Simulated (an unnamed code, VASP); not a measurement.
## GePbSe2: VASP beside the unnamed code

Contents of POSCAR:

```
GePbSe2
1.0
    4.1949806651      0.0000000000      0.0000000000
    0.0000000000      4.1949806651      0.0000000000
    0.0000000000      0.0000000000      5.9453812592
Ge Se Pb
1 2 1
Direct
    0.0000000000      0.0000000000      0.0000000000
    0.0000000000      0.0000000000      0.5000000000
    0.5000000000      0.5000000000      0.0000000000
    0.5000000000      0.5000000000      0.5000000000
```

Contents of INCAR.step1:

```
PREC     = Accurate       # precision mode
ENCUT    = 520            # plane-wave cutoff, eV
ISMEAR   = -1             # smearing method
SIGMA    = 0.02           # smearing width, eV
LREAL    = False          # projectors in reciprocal space
LASPH    = True           # aspherical terms in the spheres
NELM     = 100            # most SCF steps
NBANDS   = 28             # bands
GGA      = PE             # functional
ALGO     = Normal         # electronic algorithm
EDIFF    = 1E-4           # SCF threshold, eV
LWAVE    = True           # write WAVECAR
LCHARG   = False          # write CHGCAR
```

Contents of INCAR.step2:

```
PREC     = Accurate       # precision mode
ENCUT    = 520            # plane-wave cutoff, eV
EDIFF    = 1E-6           # SCF threshold, eV
ISMEAR   = -1             # smearing method
SIGMA    = 0.02           # smearing width, eV
LREAL    = False          # projectors in reciprocal space
LASPH    = True           # aspherical terms in the spheres
NELM     = 100            # most SCF steps
ALGO     = Normal         # electronic algorithm
ISIF     = 2              # what is computed and relaxed
LWAVE    = False          # write WAVECAR
LCHARG   = False          # write CHGCAR
METAGGA  = R2SCAN         # meta-GGA
LMIXTAU  = True         
NBANDS   = 28             # bands
ISTART   = 1
```

File KPOINTS:

```
regular mesh
0
Gamma
  4 4 4
```

Input for the unnamed code:

```yaml
crystal:
  lattice:
    - [4.1949806651, 0.0, 0.0]
    - [0.0, 4.1949806651, 0.0]
    - [0.0, 0.0, 5.9453812592]
  atoms:
    - { symbol: Ge, position: [0.0, 0.0, 0.0] }
    - { symbol: Se, position: [0.0, 0.0, 0.5] }
    - { symbol: Pb, position: [0.5, 0.5, 0.5] }
    - { symbol: Se, position: [0.5, 0.5, 0.0] }
kpoints:
  mp_grid: { grid: [4, 4, 4] }
hamiltonian:
  xc: r2scan
scf:
  occupations: { method: fermi_dirac, width: 0.02 }
  n_extra_bands: 5
output:
  forces: true
  stress: true
  eigenvalues: true
```

Alike in both runs: task single point; functional r2SCAN; k mesh 4 × 4 × 4; occupations fermi-dirac, width 0.02 eV; no spin polarisation.

|  | VASP | unnamed code |
| --- | --- | --- |
| version | VASP 6.6.1 | unnamed code |
| potentials or method | VASP PAW PBE potentials, release 64 (Ge_d, Se, Pb_d) | plane waves, PAW |
| plane-wave cutoff (eV) | 520 | 500 |
| valence electrons in the cell | 40 | 60 |

|  | VASP | unnamed code | unnamed code less VASP |
| --- | --- | --- | --- |
| pressure (GPa) | -0.2 | -0.2 | 0.00 |

VASP's potentials were made for PBE, not for r2SCAN. The functional is the same, so the differences come from potentials, cutoffs and numerics. VASP's potentials hold 40 valence electrons a cell and the unnamed code's 60, so a difference there can come from the potentials and not from the codes.

Neither program's run includes spin-orbit coupling.

Run times:

- unnamed code: 3.6 s of wall time on 4 threads (processor not recorded), started by `dft run input.yaml --threads 4 --pin off --max-ram 3686MiB --backend cpu --events-out ev --progress --plain --runs-dir out`.

Each run was timed once on a shared host, so it is rough. A run may also have computed things that aren't shown. The unnamed code was a development build. These times show the scale of the cost.
